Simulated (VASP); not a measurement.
Wanted: the native input for a VASP 6.6.1 run.

- Task: single point
- Functional: PBE
- Potentials or basis: VASP PAW PBE potentials, release 64 (Sc_sv)
- Cutoff: 520 eV
- k mesh: 12 × 12 × 12
- Occupations: fermi-dirac, width 0.08 eV
- Spin: no spin polarisation
- Dipole correction: no
- Further INCAR settings: ALGO = Normal; EDIFF = 1e-07; NBANDS = 18

The structure of Sc lies in POSCAR:

```
Sc
1.0
    0.0000000000      2.9814243479      2.9814243479
    2.9814243479      0.0000000000      2.9814243479
    2.9814243479      2.9814243479      0.0000000000
Sc
2
Direct
   -0.1250000000     -0.1250000000     -0.1250000000
    0.1250000000      0.1250000000      0.1250000000
```

This isn't the form of Sc at room conditions, which is hcp.

One way to write it, as run:

INCAR

```
SYSTEM = Sc
ALGO = Normal
EDIFF = 1E-7
ENCUT = 520
GGA = PE
ISIF = 2
ISMEAR = -1
LASPH = .True.
LCHARG = .False.
LREAL = .False.
LWAVE = .False.
NBANDS = 18
NELM = 60
PREC = Accurate
SIGMA = 0.08
```

KPOINTS

```
k-points
0
Gamma
  12 12 12
  0 0 0
```

Potentials or basis: VASP PAW PBE potentials, release 64 (Sc_sv).

Run with:

```console
$ cat potpaw_PBE.64/Sc_sv/POTCAR > POTCAR
$ mpirun -np 1 vasp_std > vasp.out
```

It gave:

The pressure is 4.1 GPa and the band gap on the k mesh is zero (bands 11 and 12 overlap by 0.78 eV).

Caveat: the cell stands under pressure.

Run time: 95 s on 1 thread of Oxide Virtual Turin-like Processor, on a shared host, peak memory 0.17 GiB.
